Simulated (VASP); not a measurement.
Input of a VASP 6.6.1 run:

INCAR

```
SYSTEM = Ge
PREC = Accurate
ENCUT = 500
EDIFF = 1E-6
ISMEAR = 0
SIGMA = 0.1
LREAL = .False.
LASPH = .True.
NELM = 120
ALGO = Normal
ISIF = 2
LWAVE = .False.
LCHARG = .True.
GGA = CA
LELF = .True.
LVHAR = .True.
NBANDS = 21
GGA_COMPAT = .False.
```

File KPOINTS:

```
regular mesh
0
Gamma
  12 12 12
  0 0 0
```

The input POSCAR:

```
Ge
1.0
    0.0000000000      2.8107739348      2.8107739348
    2.8107739348      0.0000000000      2.8107739348
    2.8107739348      2.8107739348      0.0000000000
Ge
2
Direct
    0.0000000000      0.0000000000      0.0000000000
    0.2500000000      0.2500000000      0.2500000000
```

Potentials or basis: VASP PAW LDA potentials, release 64 (Ge_d).

Launch:

```bash
$ cat potpaw_LDA.64/Ge_d/POTCAR > POTCAR
$ mpirun -np 1 vasp_std > vasp.out
```

**Question.** Predict the pressure.

**Answer.** 0.2 GPa.

**Question.** Predict the band gap on the k mesh.

**Answer.** 0.03 eV.

Caveat: the smearing spreads over this small gap. A k mesh can miss the band edges.

Time and hardware: the LDA single point behind this (2 atoms in its input) needed 84 s of wall time on one MPI rank of Intel Xeon 8481C. The host was shared with other jobs.
